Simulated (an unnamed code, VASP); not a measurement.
**One calculation of TaOF, two programs**

```
Ta O F
1.0
     3.33135    0.00000    0.00000
     0.00000    3.33135    0.00000
     0.00000    0.00000    8.50071
Ta O F
2 2 2
Direct
  0.00000 0.50000 0.84398
  0.50000 0.00000 0.15602
  0.00000 0.00000 0.00000
  0.50000 0.50000 0.00000
  0.00000 0.50000 0.62493
  0.50000 0.00000 0.37507
```

Change from the starting cell: species swapped into the NiAsRh type (P4/nmm, No. 129).

Alike in both runs: functional PBE; k mesh 6 × 6 × 4; occupations gaussian, width 0.1 eV; no spin polarisation.

The unnamed code relaxed the structure, and its values are those at the end. VASP's run is a single point on that final structure, the one shown.

|  | VASP | unnamed code |
| --- | --- | --- |
| version | VASP 6.6.1 | unnamed code |
| potentials or method | VASP PAW PBE potentials, release 64 (Ta_pv, O, F) | scalar-relativistic, plane waves, PAW |
| plane-wave cutoff (eV) | 520 | 420 |
| valence electrons in the cell | 48 | 52 |

VASP gave:

```
gap on the k mesh at the Fermi level (eV) : none
pressure (GPa)                            : 0.7
rms of the force components (eV/Å)        : 0.086
```

Task: Estimate the unnamed code's values.

Result: gap on the k mesh at the Fermi level (eV): none; pressure (GPa): 0.1; rms of the force components (eV/Å): 0.011.

A gap of «none» marks a metal or a gap that the smearing closes. VASP's potentials hold 48 valence electrons a cell and the unnamed code's 52, so a difference there can come from the potentials and not from the codes.

Spin-orbit coupling is off throughout.

How long it took:

|  | unnamed code | VASP |
| --- | --- | --- |
| wall time | 78 s | not given |
| run on | 1 thread | 1 core |
| processor | Intel Xeon 6975P-C (Granite Rapids) | virtual AMD Turin |
| launch command | `dft run input.yaml --threads 1 --pin off --max-ram 2560MiB --backend cpu --events-out ev --progress --plain --runs-dir out` | `mpirun -np 1 vasp_std > vasp.out` |

Each time is that of a single run on a shared host, so it is rough. The unnamed code's time covers its whole relaxation, of 31 steps. The unnamed code was a development build. These times show the scale of the cost.
